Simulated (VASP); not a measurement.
Here is a VASP 6.6.1 calculation.

INCAR

```
PREC = Accurate
ENCUT = 520
EDIFF = 1E-6
ISMEAR = -1
SIGMA = 0.02
LREAL = False
LASPH = True
NELM = 100
ALGO = Normal
ISIF = 2
LWAVE = False
LCHARG = False
GGA = PE
NBANDS = 15
```

File KPOINTS:

```
Automatic mesh
0
Gamma
  6 6 6
```

POSCAR

```
BaTe
1.0
    0.0000000000      3.5323868441      3.5323868441
    3.6743887952      0.0000000000      3.5323868441
    3.6743887952      3.5323868441      0.0000000000
Ba Te
1 1
Direct
    0.0000000000      0.0000000000      0.0000000000
    0.5000000000      0.5000000000      0.5000000000
```

Potentials or basis: VASP PAW PBE potentials, release 64 (Ba_sv, Te).

Run with:

```bash
$ cat potpaw_PBE.64/Ba_sv/POTCAR potpaw_PBE.64/Te/POTCAR > POTCAR
$ mpirun -np 1 vasp_std > vasp.out
```

Q: What does it give for the band gap on the k mesh?

A: 1.63 eV (least direct gap 1.97 eV).

Q: Estimate the pressure.

A: -0.7 GPa.

Stress tensor (GPa, compression positive):
```
-1.86  0.00  0.00
 0.00 -0.06  0.00
 0.00  0.00 -0.06
```

Caveat: the cell differs from its parent crystal (uniaxial x strain +4.0%); spin-orbit coupling is left out, which moves the levels of the heavy elements. A k mesh can miss the band edges.

Time and hardware: the PBE single point behind this (2 atoms in its input) took 92 s of wall time on one MPI rank of Intel Xeon 8259CL. The host was shared, so the time is rough.
